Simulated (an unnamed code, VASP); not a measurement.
## One calculation of AlCu3, two programs

INCAR

```
SYSTEM = AlCu3
PREC = Accurate
ENCUT = 520
EDIFF = 1E-6
ISMEAR = 0
SIGMA = 0.1
LREAL = .FALSE.
LASPH = .TRUE.
NELM = 80
ALGO = Normal
ISIF = 2
LWAVE = .FALSE.
LCHARG = .TRUE.
LELF = .TRUE.
LVHAR = .TRUE.
NBANDS = 26
```

KPOINTS

```
Automatic mesh
0
G
  12 12 12
  0 0 0
```

The input POSCAR:

```
AlCu3
1.0
    0.0000000000      2.9271909377      2.9271909377
    2.9271909377      0.0000000000      2.9271909377
    2.9271909377      2.9271909377      0.0000000000
Al Cu
1 3
Direct
    0.0000000000      0.0000000000      0.0000000000
    0.5000000000      0.5000000000      0.5000000000
    0.2500000000      0.2500000000      0.2500000000
    0.7500000000      0.7500000000      0.7500000000
```

Input for the unnamed code:

```yaml
crystal:
  lattice:
    - [0.0, 2.9271909377, 2.9271909377]
    - [2.9271909377, 0.0, 2.9271909377]
    - [2.9271909377, 2.9271909377, 0.0]
  atoms:
    - { symbol: Al, position: [0.0, 0.0, 0.0] }
    - { symbol: Cu, position: [0.5, 0.5, 0.5] }
    - { symbol: Cu, position: [0.25, 0.25, 0.25] }
    - { symbol: Cu, position: [0.75, 0.75, 0.75] }
basis:
  ecutwfc: 420
kpoints:
  mp_grid: { grid: [12, 12, 12] }
  band_path:
    path:
      - [[0.0, 0.0, 0.0], [0.5, 0.0, 0.5], [0.625, 0.25, 0.625]]
      - [[0.375, 0.375, 0.75], [0.0, 0.0, 0.0], [0.5, 0.5, 0.5], [0.5, 0.25, 0.75], [0.5, 0.0, 0.5]]
    npoints: 14
hamiltonian:
  xc: lda
scf:
  occupations: { method: gaussian, width: 0.1 }
  n_extra_bands: 10
output:
  forces: true
  stress: true
  eigenvalues: true
  populations: true
  dos: { projected: true, de: 0.02, nscf_kmesh: { grid: [18, 18, 18] } }
  bader: true
  write_density: true
  write_potential: true
  elf: true
  volumetric_format: npy
```

Alike in both runs: task single point; functional LDA; k mesh 12 × 12 × 12; occupations gaussian, width 0.1 eV; no spin polarisation.

|  | VASP | unnamed code |
| --- | --- | --- |
| version | VASP 6.6.1 | unnamed code |
| potentials or method | VASP PAW LDA potentials, release 64 (Al, Cu), cutoff 520 eV | scalar-relativistic, plane waves, PAW |
| valence electrons in the cell | 36 | 60 |

|  | VASP | unnamed code | unnamed code less VASP |
| --- | --- | --- | --- |
| gap on the k mesh at the Fermi level (eV) | none | none | - |
| pressure (GPa) | -10.5 | -11.1 | -0.66 |

LDA's correlation is that of Perdew and Zunger in VASP and of Perdew and Wang (1992) in the unnamed code. A gap of «none» marks a metal or a gap that the smearing closes. VASP's potentials hold 36 valence electrons a cell and the unnamed code's 60, so a difference there can come from the potentials and not from the codes.

How long it took:

- unnamed code: 65 s of wall time on 1 thread of an Intel Xeon at 2.7 GHz, started by `dft run input.yaml --threads 1 --pin off --max-ram 2560MiB --backend cpu --events-out ev --progress --plain --runs-dir out`.

Each time is that of a single run on a host shared with other jobs, which can slow it. A time includes anything else that the run computed. The unnamed code was a development build. These times show the scale of the cost.
